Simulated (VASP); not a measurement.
Wanted: the native input for a VASP 6.6.1 run.

```yaml
Task: single point
Functional: PBEsol
Potentials_or_basis: VASP PAW PBE potentials, release 64 (Li_sv)
Cutoff: 520 eV
k_mesh: 22 × 22 × 22
Occupations: gaussian, width 0.15 eV
Spin: no spin polarisation
Dipole_correction: no
Further_INCAR_settings: ALGO = Fast; EDIFF = 1e-06; NBANDS = 8
```

The structure of Li lies in POSCAR:

```
Li
1.0
   -1.1241605041      1.8084321153      1.8084321153
    1.8084321153     -1.1241605041      1.8084321153
    1.8084321153      1.8084321153     -1.1241605041
Li
1
Direct
    0.0000000000      0.0000000000      0.0000000000
```

This cell differs from its parent crystal: ratio of the length along [111] to the lengths across it x 1.7, volume and fractional coordinates fixed.

The input as run:

INCAR

```
PREC     = Accurate       # precision mode
ENCUT    = 520            # plane-wave cutoff, eV
EDIFF    = 1E-6           # SCF threshold, eV
ISMEAR   = 0              # smearing method
SIGMA    = 0.15           # smearing width, eV
LREAL    = F              # projectors in reciprocal space
LASPH    = T              # aspherical terms in the spheres
NELM     = 100            # most SCF steps
ALGO     = Fast           # electronic algorithm
ISIF     = 2              # what is computed and relaxed
LWAVE    = F              # write WAVECAR
LCHARG   = F              # write CHGCAR
GGA      = PS             # functional
NBANDS   = 8              # bands
```

KPOINTS

```
Automatic mesh
0
Gamma
  22 22 22
```

Potentials or basis: VASP PAW PBE potentials, release 64 (Li_sv).

Launch:

```console
$ cat potpaw_PBE.64/Li_sv/POTCAR > POTCAR
$ mpirun -np 1 vasp_std > vasp.out
```

Results of the run:

The band gap on the k mesh is zero (an odd number of electrons rules out a gap without spin polarisation).

Run time: 71 s on 1 thread of Intel(R) Xeon(R) Platinum 8375C CPU @ 2.90GHz (Ice Lake), on a shared host, peak memory 0.24 GiB.
